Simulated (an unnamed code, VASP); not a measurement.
**One calculation of Nb, two programs**

```
Nb
1.0
     0.00000    2.07115    2.07115
     2.07115    0.00000    2.07115
     2.07115    2.07115    0.00000
Nb
1
Direct
  0.00000 0.00000 0.00000
```

Alike in both runs: task single point; functional LDA; k mesh 15 × 15 × 15; occupations fermi-dirac, width 0.1 eV; no spin polarisation.

```csv
,VASP,unnamed code
version,VASP 6.6.1,unnamed code
potentials or method,"VASP PAW LDA potentials, release 64 (Nb_sv), cutoff 520 eV","plane waves (420 eV) with PAW, scalar-relativistic"
valence electrons in the cell,13,13
```

|  | VASP | unnamed code | unnamed code less VASP |
| --- | --- | --- | --- |
| pressure (GPa) | -0.5 | -0.4 | +0.14 |

LDA's correlation is that of Perdew and Zunger in VASP and of Perdew and Wang (1992) in the unnamed code.

Run times:

|  | VASP | unnamed code |
| --- | --- | --- |
| wall time | not given | 0.83 s |
| run on | 1 core | 2 threads |
| processor | Intel Xeon 6975P-C | Arm Neoverse V2 |
| launch command | `mpirun -np 1 vasp_std > vasp.out` | not recorded |

Each time is that of a single run on a shared host, so it is rough. A run may also have computed things that aren't shown. The unnamed code was a development build. These times show the scale of the cost.
